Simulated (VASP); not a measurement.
A run of VASP 6.6.1 is set up as follows.

INCAR

```
PREC = Accurate
ENCUT = 500
EDIFF = 1E-7
ISMEAR = 0
SIGMA = 0.1
LREAL = False
LASPH = True
NELM = 200
ALGO = Normal
ISIF = 3
LWAVE = False
LCHARG = False
GGA = PE
IBRION = 2
NSW = 80
EDIFFG = -0.001
GGA_COMPAT = False
NELMIN = 4
LMAXMIX = 6
```

The input KPOINTS:

```
regular mesh
0
Gamma
  6 6 10
```

The input POSCAR:

```
Er4Br
1.0
    3.9836150657     -5.2917048776      0.0000000000
    3.9836150657      5.2917048776      0.0000000000
    0.0000000000      0.0000000000      3.5437427818
Er Br
4 1
Direct
    0.7696315901      0.2303684099      0.5000000000
    0.2047409042      0.2047409042      0.0000000000
    0.7952590958      0.7952590958      0.0000000000
    0.2303684099      0.7696315901      0.5000000000
    0.5000000000      0.5000000000      0.5000000000
```

Potentials or basis: VASP PAW PBE potentials, release 64 (Er_3, Br), 4f in core.

Command:

```bash
$ cat potpaw_PBE.64/Er_3/POTCAR potpaw_PBE.64/Br/POTCAR > POTCAR
$ mpirun -np 1 vasp_std > vasp.out
```

**Question.** Estimate the band gap on the k mesh.

**Answer.** Zero (an odd number of electrons rules out a gap without spin polarisation).

**Question.** What does it give for the relaxed cell?

**Answer.** a = 6.634 Å, b = 6.634 Å, c = 3.555 Å, α = 90.00°, β = 90.00°, γ = 106.20°.

**Question.** Predict the space group after relaxing (to 0.1 Å).

**Answer.** Cmmm (No. 65).

**Question.** What does it give for the relaxed volume?

**Answer.** 30.05 Å³/atom.

Step by step:
```tsv
step	energy change (eV)	largest force (eV/Å)	pressure (GPa)	volume (Å³)
1	0.0000	0.0463	0.30	149.41
2	-0.0010	0.0137	-0.09	150.61
3	-0.0011	0.0199	-0.02	150.40
4	-0.0012	0.0148	-0.02	150.36
5	-0.0012	0.0048	0.00	150.27
6	-0.0012	0.0039	0.00	150.27
7	-0.0012	0.0017	0.00	150.26
8	-0.0012	0.0002	0.00	150.25
```

Caveat: spin-orbit coupling is left out, which moves the levels of the heavy elements; the 4f electrons are frozen in the core, so they carry no moment and show no levels; the run has no spin polarisation. Spin polarisation is off, so any magnetic state and its effect on volume and gap are missing.

Cost: the PBE cell relaxation behind this (5 atoms in its input) took 22 min (wall time) on one MPI rank of Intel Xeon Platinum 8259CL (Skylake/Cascade Lake). The host was shared with other jobs.
